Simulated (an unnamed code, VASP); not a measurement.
Mo3HS6 in VASP and in the unnamed code

```
S Mo H
1.0
     3.12041    0.00000    0.00000
    -1.56020    6.15233    0.00000
     0.00000    0.00000   25.65978
S Mo H
6 3 1
Direct
  0.89272 0.78544 0.33126
  0.17159 0.34318 0.38244
  0.42488 0.84975 0.43544
  0.70474 0.40947 0.48620
  0.96287 0.92574 0.54113
  0.17302 0.34604 0.61720
  0.53216 0.06431 0.35685
  0.06343 0.12684 0.45604
  0.60286 0.20572 0.55886
  0.33968 0.17937 0.65086
```

Alike in both runs: task single point; functional PBEsol; k mesh 10 × 5 × 1; occupations gaussian, width 0.1 eV; no spin polarisation.

|  | VASP | unnamed code |
| --- | --- | --- |
| version | VASP 6.6.1 | unnamed code |
| potentials or method | VASP PAW PBE potentials, release 64 (S, Mo_sv, H) | scalar-relativistic, plane waves, PAW |
| plane-wave cutoff (eV) | 520 | 420 |
| valence electrons in the cell | 79 | 79 |

```tsv
	VASP	unnamed code	unnamed code less VASP
gap on the k mesh at the Fermi level (eV)	none	none	-
rms of the force components (eV/Å)	1.047	1.043	-0.0037
work function, face that differs most (eV)	3.97	3.99	+0.013
```

VASP's potentials were made for PBE, not for PBEsol. A gap of «none» marks a metal or a gap that the smearing closes. The unnamed code's warnings: xc potential rough in thin density.

Cost of the runs:

|  | VASP | unnamed code |
| --- | --- | --- |
| wall time | not given | 20 s |
| run on | 1 core | 4 threads |
| processor | AMD EPYC 9R45 (Zen 5) | Intel Xeon Platinum 8259CL (Skylake/Cascade Lake) |
| launch command | `mpirun -np 1 vasp_std > vasp.out` | `dft run input.yaml --threads 4 --pin off --max-ram 10240MiB --backend cpu --events-out ev --progress --plain --runs-dir out` |

Each run was timed once on a host shared with other jobs, which can slow it. A time includes anything else that the run computed. The unnamed code was a development build.
